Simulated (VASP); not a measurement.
CdTe, 2 atoms in the cell. It takes space group F-43m (No. 216, cubic). Conventional cell: a = 6.494 Å, b = 6.494 Å, c = 6.494 Å, α = 90.00°, β = 90.00°, γ = 90.00°. Within 3.7 Å of Te (site symmetry -43m) lie 4 Cd at 2.81 Å. Within 3.7 Å of Cd (site symmetry -43m) lie 4 Te at 2.81 Å. 

```yaml
Program: VASP 6.6.1
Task: single point
Functional: B3LYP5
Potentials_or_basis: VASP PAW PBE potentials, release 64 (Te, Cd)
Cutoff: 520 eV
k_mesh: 4 × 4 × 4
Occupations: fermi-dirac, width 0.05 eV
Spin: no spin polarisation
Dipole_correction: no
Grid_for_exact_exchange_PRECFOCK: Normal
Further_INCAR_settings: ALGO = Normal; EDIFF = 1e-07; NBANDS = 16
Share_of_exact_exchange: 0.2
```

Potentials or basis: VASP PAW PBE potentials, release 64 (Te, Cd).

The run is started by

```console
$ cat potpaw_PBE.64/Te/POTCAR potpaw_PBE.64/Cd/POTCAR > POTCAR
$ cp INCAR.step1 INCAR
$ mpirun -np 1 vasp_std > vasp.out
$ cp INCAR.step2 INCAR
$ mpirun -np 1 vasp_std > vasp.out
```

Hardware: 1 thread of Intel(R) Xeon(R) Platinum 8488C (Sapphire Rapids), on a shared host.

How long does it take, and how much memory?

Wall time 10 min on 1 thread of Intel(R) Xeon(R) Platinum 8488C (Sapphire Rapids), with other jobs on the host, peak memory 0.22 GiB. Counts: k points 8.
